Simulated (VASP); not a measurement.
PtS2: single point with PBEsol+U

The system is PtS2.

```
CELL_PARAMETERS angstrom
3.54320 0.00000 0.00000
-1.77160 3.06850 0.00000
0.00000 0.00000 10.07760
ATOMIC_POSITIONS crystal
Pt 0.00000 0.00000 0.00000
Pt 0.00000 0.00000 0.50000
S 0.33333 0.66667 0.12500
S 0.66667 0.33333 0.37500
S 0.33333 0.66667 0.62500
S 0.66667 0.33333 0.87500
```

- Program: VASP 6.6.1
- Task: single point
- Functional: PBEsol
- Potentials or basis: VASP PAW PBE potentials, release 64 (Pt, S)
- Cutoff: 520 eV
- k mesh: 7 × 7 × 3
- Occupations: gaussian, width 0.05 eV
- Spin: collinear spin, zero start
- Starting moments: [0.0, 0.0, 0.0, 0.0, 0.0, 0.0] μB
- Hubbard terms: Pt d U = 2.0 eV
- Dipole correction: no
- Further INCAR settings: ALGO = Normal; EDIFF = 1e-06; NBANDS = 35

```
Pressure                                              : -4.3 GPa
Largest force                                         : 0.666 eV/Å
Band gap on the k mesh                                : 0.31 eV
Net moment                                            : 0.00 μB per cell
Valence electrons inside the program's atomic spheres : Pt 9.52; S 3.60
```

Forces in eV/Å, atoms in the order of the input:
```
Pt   0.000  0.000  0.000
Pt   0.000  0.000  0.000
S    0.000  0.000 -0.666
S    0.000  0.000  0.666
S    0.000  0.000 -0.666
S    0.000  0.000  0.666
```

Stress tensor (GPa, compression positive):
```
-3.84  0.00  0.00
 0.00 -3.84  0.00
 0.00  0.00 -5.13
```

Levels at points of the mesh, in eV from the valence-band top:
Spin up:
```tsv
k point	band 18	band 19	band 20	band 21	band 22	band 23	band 24	band 25	band 26	band 27
(0.00, 0.00, 0.00)	-1.45	-1.45	-1.12	-1.12	0.00	1.68	1.68	2.36	2.36	4.38
```
Spin down:
```
           k point  band 20  band 21  band 22  band 23  band 24  band 25
(0.00, 0.00, 0.00)    -1.12    -1.12     0.00     1.68     1.68     2.36
```

Eigenvalues of the final occupation matrices:
```
    site  spin  trace               eigenvalues
site 1 d     1   4.08  0.67 0.67 0.91 0.91 0.91
site 1 d     2   4.08  0.67 0.67 0.91 0.91 0.91
site 2 d     1   4.08  0.67 0.67 0.91 0.91 0.91
site 2 d     2   4.08  0.67 0.67 0.91 0.91 0.91
```

Run time: 3.2 min on 1 thread of Intel(R) Xeon(R) Platinum 8488C (Sapphire Rapids), with other jobs on the host, peak memory 0.34 GiB.

Caveat: the cell stands under tension; the PAW data sets were made with another functional, which shifts forces and pressure a little; spin-orbit coupling is left out, which moves the levels of the heavy elements. A k mesh can miss the band edges.
